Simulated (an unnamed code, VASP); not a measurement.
# One calculation of Sc, two programs

```
Sc
1.0
     0.00000    2.62716    2.62716
     2.62716    0.00000    2.62716
     2.62716    2.62716    0.00000
Sc
2
Direct
  0.87500 0.87500 0.87500
  0.12500 0.12500 0.12500
```

Change from the starting cell: volume scaled by 0.52, LAPW.

Alike in both runs: task single point; functional PBE; k mesh 12 × 12 × 12; occupations fermi-dirac, width 0.08 eV; no spin polarisation.

```csv
,VASP,unnamed code
version,VASP 6.6.1,unnamed code
potentials or method,"VASP PAW PBE potentials, release 64 (Sc_sv), cutoff 520 eV","all-electron LAPW, scalar-relativistic"
```

The unnamed code gave:

```
pressure (GPa) : 14.9
```

Question: Which values does VASP return?

Answer: Pressure (GPa): 16.0.

The unnamed code ran all-electron here, and VASP with PAW potentials.

Run times:

- unnamed code: 9.1 s of wall time on 1 thread of an Intel Xeon 6975P-C (Granite Rapids), started by `dft run input.yaml --threads 1 --pin off --max-ram 2048MiB --backend cpu --events-out ev --progress --plain --runs-dir out`.

Each time is that of a single run on a shared host, so it is rough. A run may also have computed things that aren't shown. The unnamed code was a development build. These times show the scale of the cost.
